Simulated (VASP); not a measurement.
# GdO (F-43m) in VASP: single point with PBEsol

Aim: the single point of GdO with PBEsol.

Everything below comes from runs of VASP 6.6.1. Logs are shortened: lines on timing, memory, paths and dates and some standing lists are left out, and cuts for length are marked.

## (1) The cell of the first run

The structure is cubic, space group F-43m (No. 216). Conventional cell: a = 5.400 Å, b = 5.400 Å, c = 5.400 Å, α = 90.00°, β = 90.00°, γ = 90.00°. Within 3.1 Å of Gd (site symmetry -43m) lie 4 O at 2.34 Å. Within 3.1 Å of O (site symmetry -43m) lie 4 Gd at 2.34 Å.

## (2) Single point, PBEsol

POSCAR reads:

```
GdO
1.0
    0.0000000000      2.7000000000      2.7000000000
    2.7000000000      0.0000000000      2.7000000000
    2.7000000000      2.7000000000      0.0000000000
Gd O
1 1
Direct
    0.0000000000      0.0000000000      0.0000000000
    0.2500000000      0.2500000000      0.2500000000
```

INCAR.step1 reads:

```
SYSTEM = GdO
ALGO = Normal
EDIFF = 1E-6
ENCUT = 520
GGA = PS
GGA_COMPAT = .FALSE.
ISIF = 2
ISMEAR = 0
LASPH = .TRUE.
LCHARG = .TRUE.
LMAXMIX = 6
LORBIT = 11
LREAL = .FALSE.
LWAVE = .FALSE.
NBANDS = 19
NEDOS = 2001
NELM = 200
PREC = Accurate
SIGMA = 0.05
```

KPOINTS.step1 reads:

```
k-points
0
G
  4 4 4
  0 0 0
```

INCAR.step2 reads:

```
SYSTEM = GdO
ALGO = Normal
EDIFF = 1E-6
ENCUT = 520
GGA = PS
GGA_COMPAT = .FALSE.
ICHARG = 11
ISIF = 2
ISMEAR = -5
LASPH = .TRUE.
LCHARG = .FALSE.
LMAXMIX = 6
LORBIT = 11
LREAL = .FALSE.
LWAVE = .FALSE.
NBANDS = 19
NEDOS = 1001
NELM = 200
PREC = Accurate
SIGMA = 0.05
```

KPOINTS.step2 reads:

```
k-points
0
G
  6 6 6
  0 0 0
```

Potentials or basis: VASP PAW PBE potentials, release 64 (Gd, O).

Command:

```console
cat potpaw_PBE.64/Gd/POTCAR potpaw_PBE.64/O/POTCAR > POTCAR
cp INCAR.step1 INCAR
cp KPOINTS.step1 KPOINTS
mpirun -np 1 vasp_std > vasp.out
cp INCAR.step2 INCAR
cp KPOINTS.step2 KPOINTS
mpirun -np 1 vasp_std > vasp.out
```

OUTCAR:

```text
SYSTEM = GdO
   EDIFF = 1E-6
   ENCUT = 520
   GGA = PS
   ICHARG = 11
   ISIF = 2
   ISMEAR = -5
   LASPH = .TRUE.
   LORBIT = 11
   LREAL = .FALSE.
   NELM = 200
   PREC = Accurate

 ion  position               nearest neighbor table
   1  0.000  0.000  0.000-   2 2.34   2 2.34   2 2.34   2 2.34
   2  0.250  0.250  0.250-   1 2.34   1 2.34   1 2.34   1 2.34

  LATTYP: Found a face centered cubic cell.
 ALAT       =     5.4000000000

  Lattice vectors:

 A1 = (   0.0000000000,   2.7000000000,   2.7000000000)
 A2 = (   2.7000000000,   0.0000000000,   2.7000000000)
 A3 = (   2.7000000000,   2.7000000000,   0.0000000000)

Analysis of symmetry for initial positions (statically):
=====================================================================
 Subroutine PRICEL returns:
 Original cell was already a primitive cell.

 Routine SETGRP: Setting up the symmetry group for a
 face centered cubic supercell.

 Subroutine GETGRP returns: Found 24 space group operations
 (whereof 24 operations were pure point group operations)
 out of a pool of 48 trial point group operations.

The static configuration has the point symmetry T_d .

Analysis of symmetry for dynamics (positions and initial velocities):
=====================================================================
 Subroutine PRICEL returns:
 Original cell was already a primitive cell.

 Routine SETGRP: Setting up the symmetry group for a
 face centered cubic supercell.

 Subroutine GETGRP returns: Found 24 space group operations
 (whereof 24 operations were pure point group operations)
 out of a pool of 48 trial point group operations.

The dynamic configuration has the point symmetry T_d .

 Subroutine INISYM returns: Found 24 space group operations
 (whereof 24 operations are pure point group operations),
 and found     1 'primitive' translations

----------------------------------------------------------------------------------------

                                     Primitive cell

  volume of cell :      39.3660

  direct lattice vectors                    reciprocal lattice vectors
     0.000000000  2.700000000  2.700000000    -0.185185185  0.185185185  0.185185185
     2.700000000  0.000000000  2.700000000     0.185185185 -0.185185185  0.185185185
     2.700000000  2.700000000  0.000000000     0.185185185  0.185185185 -0.185185185

  length of vectors
[... 79 lines left out ...]
   IBRION =     -1    ionic relax: 0-MD 1-quasi-New 2-CG
   NFREE  =      0    steps in history (QN), initial steepest desc. (CG)
   ISIF   =      2    stress and relaxation
   ISYM   =      2    0-nonsym 1-usesym 2-fastsym
   POTIM  = 0.5000    time-step for ionic-motion
   TEBEG  =    0.0;   TEEND  =   0.0 temperature during run
   PSTRESS=    0.0 pullay stress
   NELECT =      24.0000    total number of electrons
   NUPDOWN=      -1.0000    fix difference up-down
   EMIN   =  10.00;   EMAX   =-10.00  energy-range for DOS
   EFERMI =   0.00;   METHOD = LEGACY
   ISMEAR =    -5;   SIGMA  =   0.05  broadening in eV -4-tet -1-fermi 0-gaus
   EFERMI_NEDOS =   21; number of points for ismear=-14 and -15
   IALGO  =     38    algorithm
   IMIX   =      4    mixing-type and parameters
     AMIX     =   0.40;   BMIX     =  1.00
     AMIX_MAG =   1.60;   BMIX_MAG =  1.00
  volume/ion in A,a.u.               =      19.68       132.83
  Fermi-wavevector in a.u.,A,eV,Ry     =   1.388156  2.623234 26.218100  1.926976
  Thomas-Fermi vector in A             =   2.512309
   LORBIT       =     11    0 simple, 1 ext, 2 COOP (PROOUT), +10 PAW based schemes
   GGA     = PS    functional components
   LHFCALC =     F    Hartree Fock is set to
   AEXX    =    0.0000 exact exchange contribution
   IVDW    =     0    specifies the selected vdW correction
   LEPSILON=     F    determine dielectric tensor
   LRPA    =     F    only Hartree local field effects (RPA)
 non-spin polarized calculation
 Fermi weights with tetrahedron method with Bloechl corrections
  energy-cutoff  :      520.00
  volume of cell :       39.37
 maximum number of plane-waves:      1068

 number of electron      23.9999985 magnetization

 Free energy of the ion-electron system (eV)
  ---------------------------------------------------
  ext. energy  EPLUGINS =         0.00000000
  ---------------------------------------------------
  free energy    TOTEN  =       -15.54550495 eV

  energy without entropy =      -15.54550495  energy(sigma->0) =      -15.54550495

 E-fermi :   3.1749     XC(G=0): -10.2750

 val. band max:        3.1766354818   @ k =   0.5000   0.3333   0.0000
 cond. band min:       3.1693024528   @ k =   0.5000   0.5000   0.0000
 fundamental gap:     -0.0073330290
 Fermi energy:         3.1749045861

 k-point     1 :       0.0000    0.0000    0.0000
  band No.  band energies     occupation
      1     -38.9746      2.00000
      2     -16.8127      2.00000
      3     -16.8127      2.00000
      4     -16.8127      2.00000
      5     -15.5228      2.00000
      6      -1.7898      2.00000
[... 329 lines left out ...]
      6      -1.9406      2.00000
[... 11 lines left out ...]
     18       8.2820      0.00000
     19       9.4070      0.00000

------------------------ aborting loop because EDIFF is reached ----------------------------------------

  FORCE on cell =-STRESS in cart. coord.  units (eV):
  Direction    XX          YY          ZZ          XY          YZ          ZX
  --------------------------------------------------------------------------------------
  -------------------------------------------------------------------------------------
  Total       -2.3766660     -2.3766660     -2.3766660     -0.0000000     -0.0000000      0.0000000
  in kB      -96.7291660    -96.7291660    -96.7291660     -0.0000000     -0.0000000      0.0000000
  external PRESSURE =     -96.7291660 kB  Pullay stress =       0.0000000 kB

 VOLUME and BASIS-vectors are now :
 -----------------------------------------------------------------------------
  energy-cutoff  :      520.00
  volume of cell :       39.37
      direct lattice vectors                 reciprocal lattice vectors
     0.000000000  2.700000000  2.700000000    -0.185185185  0.185185185  0.185185185
     2.700000000  0.000000000  2.700000000     0.185185185 -0.185185185  0.185185185
     2.700000000  2.700000000  0.000000000     0.185185185  0.185185185 -0.185185185

 POSITION                                       TOTAL-FORCE (eV/Angst)
 -----------------------------------------------------------------------------------
      0.00000      0.00000      0.00000        -0.000000     -0.000000     -0.000000
      1.35000      1.35000      1.35000         0.000000      0.000000      0.000000
 -----------------------------------------------------------------------------------
    total drift:                                0.000000      0.000000      0.000000

  FREE ENERGIE OF THE ION-ELECTRON SYSTEM (eV)
  ---------------------------------------------------
  free  energy   TOTEN  =       -15.5455049500 eV

  energy  without entropy=      -15.5455049500  energy(sigma->0) =      -15.54550495

 total charge

# of ion       s       p       d       f       tot
--------------------------------------------------
    1        2.019   5.567   0.352   7.401  15.339
    2        1.560   3.400   0.000   0.000   4.960
--------------------------------------------------
tot          3.579   8.967   0.352   7.401  20.299
```

OUTCAR.step1:

```text
SYSTEM = GdO
   EDIFF = 1E-6
   ENCUT = 520
   GGA = PS
   ISIF = 2
   ISMEAR = 0
   LASPH = .TRUE.
   LORBIT = 11
[... 381 lines left out ...]
    total drift:                                0.000000      0.000000      0.000000

  FREE ENERGIE OF THE ION-ELECTRON SYSTEM (eV)
  ---------------------------------------------------
  free  energy   TOTEN  =       -15.5766700446 eV

  energy  without entropy=      -15.5129953285  energy(sigma->0) =      -15.54483269

 total charge

# of ion       s       p       d       f       tot
--------------------------------------------------
    1        2.019   5.567   0.352   7.408  15.346
    2        1.560   3.399   0.000   0.000   4.959
--------------------------------------------------
tot          3.579   8.966   0.352   7.408  20.305
```

OSZICAR.step1:

```text
N       E                     dE             d eps       ncg     rms          rms(c)
DAV:   1     0.151850044130E+03    0.15185E+03   -0.91997E+03   384   0.644E+03
DAV:   2     0.798712411811E+01   -0.14386E+03   -0.13339E+03   410   0.415E+02
DAV:   3    -0.155565093760E+02   -0.23544E+02   -0.22842E+02   463   0.159E+02
[... 12 lines left out ...]
DAV:  16    -0.155767621618E+02    0.58898E-04   -0.86813E-05   560   0.775E-02    0.459E-01
DAV:  17    -0.155766948088E+02    0.67353E-04   -0.44812E-05   528   0.106E-01    0.209E-01
DAV:  18    -0.155766815128E+02    0.13296E-04   -0.30271E-05   552   0.469E-02    0.198E-01
DAV:  19    -0.155766690481E+02    0.12465E-04   -0.24062E-05   520   0.748E-02    0.204E-02
DAV:  20    -0.155766700446E+02   -0.99646E-06   -0.69066E-06   392   0.169E-02
   1 F= -.15576670E+02 E0= -.15544833E+02  d E =-.636747E-01
```

Run time: 54 s. Hardware: 1 thread of Intel Xeon 8259CL, shared host; peak memory 0.16 GiB.

Results:

```
Valence electrons inside the program's atomic spheres : Gd 15.34; O 4.96
```

Caveat: the k points lie up to 0.50 Å⁻¹ apart; the PAW data sets were made with another functional, which shifts forces and pressure a little; spin-orbit coupling is left out, which moves the levels of the heavy elements; the run has no spin polarisation; semilocal functionals describe open f shells poorly, which spoils levels, moments and volumes. Spin polarisation is off, so any magnetic state and its effect on volume and gap are missing.
